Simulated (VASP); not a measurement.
# SiW7 (P-6m2) in VASP: a series of runs

SiW7 is run at these levels: PBE; tasks: single point.

Program: VASP 6.6.1. These are calculated values, not measurements. Logs are shortened: lines on timing, memory, paths and dates and some standing lists are left out, and cuts for length are marked.

## 1. The cell of the first run

Symmetry: P-6m2, No. 187, hexagonal system. The conventional cell has a = 5.524 Å, b = 5.524 Å, c = 4.846 Å, α = 90.00°, β = 90.00°, γ = 120.00°. Within 3.6 Å of Si (site symmetry -6m2) lie 12 W at 2.76 to 2.89 Å. Within 3.6 Å of W (site symmetry mm2) lie 10 W at 2.71 to 2.92 Å and 2 Si at 2.76 Å. Within 3.6 Å of W (site symmetry mm2) lie 10 W at 2.74 to 2.90 Å and 2 Si at 2.89 Å. Within 3.6 Å of W (site symmetry -6m2) lie 12 W at 2.76 to 2.92 Å.

The cell was generated, and may not be a known phase.

## 2. Single point, PBE

The input, INCAR:

```
SYSTEM = SiW7
  PREC = Accurate
  ENCUT = 500
  EDIFF = 1E-6
  ISMEAR = 0
  SIGMA = 0.2
  LREAL = .FALSE.
  LASPH = .TRUE.
  NELM = 120
  ALGO = Normal
  ISIF = 2
  LWAVE = .FALSE.
  LCHARG = .FALSE.
  GGA = PE
  NBANDS = 61
  GGA_COMPAT = .FALSE.
```

The input, KPOINTS:

```
regular mesh
0
G
  3 3 3
  0 0 0
```

The input, POSCAR:

```
SiW7
1.0
    5.5236313739      0.0000000000      0.0000000000
   -2.7618156870      4.7836050910      0.0000000000
    0.0000000000      0.0000000000      4.8455496764
Si W
1 7
Direct
    0.6666666667      0.3333333333      0.0000000000
    0.1698673811      0.3397347621      0.0000000000
    0.1698673811      0.8301326189      0.0000000000
    0.6602652379      0.8301326189      0.0000000000
    0.9969629268      0.4984814634      0.5000000000
    0.5015185366      0.4984814634      0.5000000000
    0.5015185366      0.0030370732      0.5000000000
    0.0000000000      0.0000000000      0.5000000000
```

Potentials or basis: VASP PAW PBE potentials, release 64 (Si, W_sv).

On the command line:

```
$ cat potpaw_PBE.64/Si/POTCAR potpaw_PBE.64/W_sv/POTCAR > POTCAR
$ mpirun -np 1 vasp_std > vasp.out
```

OUTCAR:

```text
SYSTEM = SiW7
   PREC = Accurate
   ENCUT = 500
   EDIFF = 1E-6
   ISMEAR = 0
   LREAL = .FALSE.
   LASPH = .TRUE.
   NELM = 120
   ISIF = 2
   GGA = PE

 ion  position               nearest neighbor table
   1  0.667  0.333  0.000-   2 2.76   2 2.76   3 2.76   3 2.76   4 2.76   4 2.76   5 2.89   5 2.89
                             7 2.89   7 2.89   6 2.89   6 2.89
   2  0.170  0.340  0.000-   4 2.71   3 2.71   1 2.76   1 2.76   4 2.81   3 2.81   6 2.90   6 2.90
                             5 2.90   5 2.90   8 2.92   8 2.92
   3  0.170  0.830  0.000-   4 2.71   2 2.71   1 2.76   1 2.76   4 2.81   2 2.81   7 2.90   7 2.90
                             5 2.90   5 2.90   8 2.92   8 2.92
   4  0.660  0.830  0.000-   3 2.71   2 2.71   1 2.76   1 2.76   3 2.81   2 2.81   6 2.90   6 2.90
                             7 2.90   7 2.90   8 2.92   8 2.92
   5  0.997  0.498  0.500-   6 2.74   7 2.74   8 2.76   8 2.76   6 2.79   7 2.79   1 2.89   1 2.89
                             3 2.90   3 2.90   2 2.90   2 2.90
   6  0.502  0.498  0.500-   5 2.74   7 2.74   8 2.76   8 2.76   5 2.79   7 2.79   1 2.89   1 2.89
                             2 2.90   2 2.90   4 2.90   4 2.90
   7  0.502  0.003  0.500-   5 2.74   6 2.74   8 2.76   8 2.76   5 2.79   6 2.79   1 2.89   1 2.89
                             3 2.90   3 2.90   4 2.90   4 2.90
   8  0.000  0.000  0.500-   7 2.76   7 2.76   6 2.76   6 2.76   5 2.76   5 2.76   4 2.92   4 2.92
                             2 2.92   2 2.92   3 2.92   3 2.92

  LATTYP: Found a hexagonal cell.
 ALAT       =     5.5236313739
 C/A-ratio  =     0.8772398715

  Lattice vectors:

 A1 = (   5.5236313739,   0.0000000000,   0.0000000000)
 A2 = (  -2.7618156870,   4.7836050910,   0.0000000000)
 A3 = (   0.0000000000,   0.0000000000,   4.8455496764)

Analysis of symmetry for initial positions (statically):
=====================================================================
 Subroutine PRICEL returns:
 Original cell was already a primitive cell.

 Routine SETGRP: Setting up the symmetry group for a
 hexagonal supercell.

 Subroutine GETGRP returns: Found 12 space group operations
 (whereof 12 operations were pure point group operations)
 out of a pool of 24 trial point group operations.

The static configuration has the point symmetry D_3h.

Analysis of symmetry for dynamics (positions and initial velocities):
=====================================================================
 Subroutine PRICEL returns:
 Original cell was already a primitive cell.

 Routine SETGRP: Setting up the symmetry group for a
 hexagonal supercell.

 Subroutine GETGRP returns: Found 12 space group operations
 (whereof 12 operations were pure point group operations)
 out of a pool of 24 trial point group operations.

The dynamic configuration has the point symmetry D_3h.

 Subroutine INISYM returns: Found 12 space group operations
 (whereof 12 operations are pure point group operations),
 and found     1 'primitive' translations

----------------------------------------------------------------------------------------

                                     Primitive cell

  volume of cell :     128.0333

  direct lattice vectors                    reciprocal lattice vectors
     5.523631374  0.000000000  0.000000000     0.181040322  0.104523678  0.000000000
    -2.761815687  4.783605091  0.000000000     0.000000000  0.209047357  0.000000000
     0.000000000  0.000000000  4.845549676     0.000000000  0.000000000  0.206374935

  length of vectors
     5.523631374  5.523631374  4.845549676     0.209047357  0.209047357  0.206374935

  position of ions in fractional coordinates (direct lattice)
     0.666666667  0.333333333  0.000000000
     0.169867381  0.339734762  0.000000000
     0.169867381  0.830132619  0.000000000
     0.660265238  0.830132619  0.000000000
     0.996962927  0.498481463  0.500000000
     0.501518537  0.498481463  0.500000000
     0.501518537  0.003037073  0.500000000
     0.000000000  0.000000000  0.500000000

  ion indices of the primitive-cell ions
   primitive index   ion index
                 1           1
                 2           2
                 3           3
                 4           4
                 5           5
                 6           6
                 7           7
                 8           8

----------------------------------------------------------------------------------------

 KPOINTS: regular mesh

Automatic generation of k-mesh.
 Grid dimensions read from file:
 generate k-points for:    3    3    3

 Generating k-lattice:

  Cartesian coordinates                     Fractional coordinates (reciprocal lattice)
     0.060346774  0.034841226  0.000000000     0.333333333 -0.000000000  0.000000000
     0.000000000  0.069682452  0.000000000     0.000000000  0.333333333  0.000000000
     0.000000000  0.000000000  0.068791645     0.000000000  0.000000000  0.333333333

  Length of vectors
     0.069682452  0.069682452  0.068791645

  Shift w.r.t. Gamma in fractional coordinates (k-lattice)
     0.000000000  0.000000000  0.000000000

 Subroutine IBZKPT returns following result:
 ===========================================

 Found      6 irreducible k-points:

 Following reciprocal coordinates:
            Coordinates               Weight
  0.000000  0.000000  0.000000      1.000000
  0.333333  0.000000  0.000000      6.000000
  0.333333  0.333333  0.000000      2.000000
  0.000000  0.000000  0.333333      2.000000
  0.333333  0.000000  0.333333     12.000000
  0.333333  0.333333  0.333333      4.000000
   k-points           NKPTS =      6   k-points in BZ     NKDIM =      6   number of bands    NBANDS=     61
   number of dos      NEDOS =    301   number of ions     NIONS =      8
   total plane-waves  NPLWV =  57600
   dimension x,y,z NGX =    40 NGY =   40 NGZ =   36
   dimension x,y,z NGXF=    80 NGYF=   80 NGZF=   72
   ions per type =               1   7
   NGX,Y,Z   is equivalent  to a cutoff of  12.04, 12.04, 12.35 a.u.
   NGXF,Y,Z  is equivalent  to a cutoff of  24.08, 24.08, 24.70 a.u.
 SYSTEM =  SiW7
   PREC   = accura    normal or accurate (medium, high low for compatibility)
   ISTART =      0    job   : 0-new  1-cont  2-samecut
   ICHARG =      2    charge: 1-file 2-atom 10-const
   ISPIN  =      1    spin polarized calculation?
   LNONCOLLINEAR =      F non collinear calculations
   LSORBIT =      F    spin-orbit coupling
   LASPH  =      T    aspherical Exc in radial PAW
   ENCUT  =  500.0 eV  36.75 Ry    6.06 a.u.  10.07 10.07  8.83*2*pi/ulx,y,z
   NELM   =    120;   NELMIN=  2; NELMDL= -5     # of ELM steps
   EDIFF  = 0.1E-05   stopping-criterion for ELM
   LREAL  =      F    real-space projection
   EDIFFG = 0.1E-04   stopping-criterion for IOM
   NSW    =      0    number of steps for IOM
   IBRION =     -1    ionic relax: 0-MD 1-quasi-New 2-CG
   NFREE  =      0    steps in history (QN), initial steepest desc. (CG)
   ISIF   =      2    stress and relaxation
   ISYM   =      2    0-nonsym 1-usesym 2-fastsym
   POTIM  = 0.5000    time-step for ionic-motion
   TEBEG  =    0.0;   TEEND  =   0.0 temperature during run
   PSTRESS=    0.0 pullay stress
   NELECT =     102.0000    total number of electrons
   NUPDOWN=      -1.0000    fix difference up-down
   EMIN   =  10.00;   EMAX   =-10.00  energy-range for DOS
   EFERMI =   0.00;   METHOD = LEGACY
   ISMEAR =     0;   SIGMA  =   0.20  broadening in eV -4-tet -1-fermi 0-gaus
   EFERMI_NEDOS =   21; number of points for ismear=-14 and -15
   IALGO  =     38    algorithm
   IMIX   =      4    mixing-type and parameters
     AMIX     =   0.40;   BMIX     =  1.00
     AMIX_MAG =   1.60;   BMIX_MAG =  1.00
  volume/ion in A,a.u.               =      16.00       108.00
  Fermi-wavevector in a.u.,A,eV,Ry     =   1.517635  2.867913 31.337137  2.303215
  Thomas-Fermi vector in A             =   2.626863
   LORBIT       =      0    0 simple, 1 ext, 2 COOP (PROOUT), +10 PAW based schemes
   GGA     = PE    functional components
   LHFCALC =     F    Hartree Fock is set to
   AEXX    =    0.0000 exact exchange contribution
   IVDW    =     0    specifies the selected vdW correction
   LEPSILON=     F    determine dielectric tensor
   LRPA    =     F    only Hartree local field effects (RPA)
 non-spin polarized calculation
 Gauss-broadening in eV      SIGMA  =   0.20
  energy-cutoff  :      500.00
  volume of cell :      128.03
 maximum number of plane-waves:      3263
   NGX = 21   NGY = 21   NGZ = 17

 number of electron     101.9999993 magnetization

 Free energy of the ion-electron system (eV)
  ---------------------------------------------------
  ext. energy  EPLUGINS =         0.00000000
  ---------------------------------------------------
  free energy    TOTEN  =       -93.48448249 eV

  energy without entropy =      -93.35444563  energy(sigma->0) =      -93.41946406

 E-fermi :  10.8714     XC(G=0): -13.2297

 val. band max:       10.6015417276   @ k =   0.3333   0.3333   0.0000
 cond. band min:      10.8830734920   @ k =   0.3333   0.3333   0.0000
 fundamental gap:      0.2815317644
 Fermi energy:        10.8714137462

 k-point     1 :       0.0000    0.0000    0.0000
  band No.  band energies     occupation
      1     -63.1233      2.00000
      2     -63.0588      2.00000
      3     -63.0200      2.00000
      4     -63.0200      2.00000
      5     -62.9915      2.00000
      6     -62.9915      2.00000
[... 53 lines left out ...]
     60      14.8205      0.00000
     61      14.8205      0.00000

 k-point     2 :       0.3333    0.0000    0.0000
  band No.  band energies     occupation
      1     -63.1006      2.00000
      2     -63.0527      2.00000
      3     -63.0319      2.00000
      4     -63.0202      2.00000
      5     -63.0062      2.00000
      6     -62.9913      2.00000
[... 245 lines left out ...]
     60      13.5554      0.00000
     61      13.6631      0.00000

 k-point     6 :       0.3333    0.3333    0.3333
  band No.  band energies     occupation
      1     -63.0652      2.00000
      2     -63.0529      2.00000
      3     -63.0393      2.00000
      4     -63.0330      2.00000
      5     -63.0064      2.00000
      6     -63.0039      2.00000
[... 53 lines left out ...]
     60      13.3897      0.00000
     61      13.6269      0.00000

------------------------ aborting loop because EDIFF is reached ----------------------------------------

  FORCE on cell =-STRESS in cart. coord.  units (eV):
  Direction    XX          YY          ZZ          XY          YZ          ZX
  --------------------------------------------------------------------------------------
  -------------------------------------------------------------------------------------
  Total        0.2214933      0.2214933      0.0852186     -0.0000000      0.0000000      0.0000000
  in kB        2.7717127      2.7717127      1.0664038     -0.0000000      0.0000000      0.0000000
  external PRESSURE =       2.2032764 kB  Pullay stress =       0.0000000 kB

 VOLUME and BASIS-vectors are now :
 -----------------------------------------------------------------------------
  energy-cutoff  :      500.00
  volume of cell :      128.03
      direct lattice vectors                 reciprocal lattice vectors
     5.523631374  0.000000000  0.000000000     0.181040322  0.104523678  0.000000000
    -2.761815687  4.783605091  0.000000000     0.000000000  0.209047357  0.000000000
     0.000000000  0.000000000  4.845549676     0.000000000  0.000000000  0.206374935

 POSITION                                       TOTAL-FORCE (eV/Angst)
 -----------------------------------------------------------------------------------
      2.76182      1.59454      0.00000        -0.000000     -0.000000      0.000000
      0.00000      1.62516      0.00000         0.000000     -0.010782      0.000000
     -1.35439      3.97103      0.00000        -0.009338      0.005391     -0.000000
      1.35439      3.97103      0.00000         0.009338      0.005391     -0.000000
      4.13014      2.38454      2.42277        -0.039167     -0.022613     -0.000000
      1.39349      2.38454      2.42277         0.039167     -0.022613     -0.000000
      2.76182      0.01453      2.42277        -0.000000      0.045226      0.000000
      0.00000      0.00000      2.42277        -0.000000     -0.000000      0.000000
 -----------------------------------------------------------------------------------
    total drift:                               -0.000000      0.000000      0.000000

  FREE ENERGIE OF THE ION-ELECTRON SYSTEM (eV)
  ---------------------------------------------------
  free  energy   TOTEN  =       -93.4844824922 eV

  energy  without entropy=      -93.3544456294  energy(sigma->0) =      -93.41946406
```

Run time: 64 s. Hardware: 1 thread of Intel Xeon 8481C, shared host; peak memory 0.23 GiB.

Results:

```yaml
Free_energy: -93.4845 eV
Pressure: 0.2 GPa
Largest_force: 0.045 eV/Å
Band_gap_on_the_k_mesh: zero (bands 51 and 52 overlap by 0.98 eV)
```

Forces on the atoms (eV/Å):
```
Si   0.000  0.000  0.000
W    0.000 -0.011  0.000
W   -0.009  0.005  0.000
W    0.009  0.005  0.000
W   -0.039 -0.023  0.000
W    0.039 -0.023  0.000
W    0.000  0.045  0.000
W    0.000  0.000  0.000
```

Levels at points of the mesh, in eV from the Fermi level:
| k point | band 47 | band 48 | band 49 | band 50 | band 51 | band 52 | band 53 | band 54 | band 55 | band 56 |
| --- | --- | --- | --- | --- | --- | --- | --- | --- | --- | --- |
| (0.00, 0.00, 0.00) | -0.78 | -0.58 | -0.58 | -0.53 | -0.40 | -0.40 | 0.53 | 0.53 | 1.32 | 1.32 |

Caveat: the k points lie up to 0.44 Å⁻¹ apart, too coarse for converged energies and pressures of a metal; spin-orbit coupling is left out, which moves the levels of the heavy elements.

## 3. Single point, PBE

The input, INCAR:

```
  PREC = Accurate
  ENCUT = 500
  EDIFF = 1E-6
  ISMEAR = 0
  SIGMA = 0.2
  LREAL = False
  LASPH = True
  NELM = 120
  ALGO = Normal
  ISIF = 2
  LWAVE = False
  LCHARG = True
  GGA = PE
  LELF = True
  LVHAR = True
  NBANDS = 61
  GGA_COMPAT = False
```

The input, KPOINTS:

```
regular mesh
0
Gamma
  3 3 3
```

The input, POSCAR:

```
SiW7
1.0
    5.5218835281      0.0000000026      0.0000000000
   -2.7609417663      4.7820914108      0.0000000000
    0.0000000000      0.0000000000      4.8460247779
Si W
1 7
Direct
    0.0000000000      0.0000000000      0.0000000000
    0.4968371402     -0.0063257196      0.0000000000
    1.0063257196      0.5031628598      0.0000000000
    0.4968371402      0.5031628598      0.0000000000
    0.1648980074      0.8351019926      0.5000000000
    0.6702039851      0.8351019926      0.5000000000
    0.1648980074      0.3297960149      0.5000000000
    0.6666666667      0.3333333333      0.5000000000
```

Potentials or basis: VASP PAW PBE potentials, release 64 (Si, W_sv).

On the command line:

```
$ cat potpaw_PBE.64/Si/POTCAR potpaw_PBE.64/W_sv/POTCAR > POTCAR
$ mpirun -np 1 vasp_std > vasp.out
```

Run time: 94 s. Hardware: 1 thread of Intel Xeon 8481C, shared host; peak memory 0.23 GiB.

The run converged. Its results:

```yaml
Free_energy: -93.4844 eV
Pressure: 0.4 GPa
Largest_force: 0.020 eV/Å
Band_gap_on_the_k_mesh: zero (bands 51 and 52 overlap by 0.98 eV)
```

Forces in eV/Å, atoms in the order of the input:
```
Si   0.000  0.000  0.000
W    0.000  0.000  0.000
W    0.000  0.000  0.000
W    0.000  0.000  0.000
W    0.018 -0.010  0.000
W   -0.018 -0.010  0.000
W    0.000  0.020  0.000
W    0.000  0.000  0.000
```

Stress tensor (GPa, compression positive):
```
0.49 0.00 0.00
0.00 0.49 0.00
0.00 0.00 0.10
```

Levels at points of the mesh, in eV from the Fermi level:
```
           k point  band 49  band 50  band 51  band 52  band 53  band 54
(0.00, 0.00, 0.00)    -0.57    -0.53    -0.40    -0.40     0.54     0.54
```

Caveat: the k points lie up to 0.44 Å⁻¹ apart, too coarse for converged energies and pressures of a metal; spin-orbit coupling is left out, which moves the levels of the heavy elements.

The gap in the log of VASP goes by the Fermi energy; the results here count the filled bands.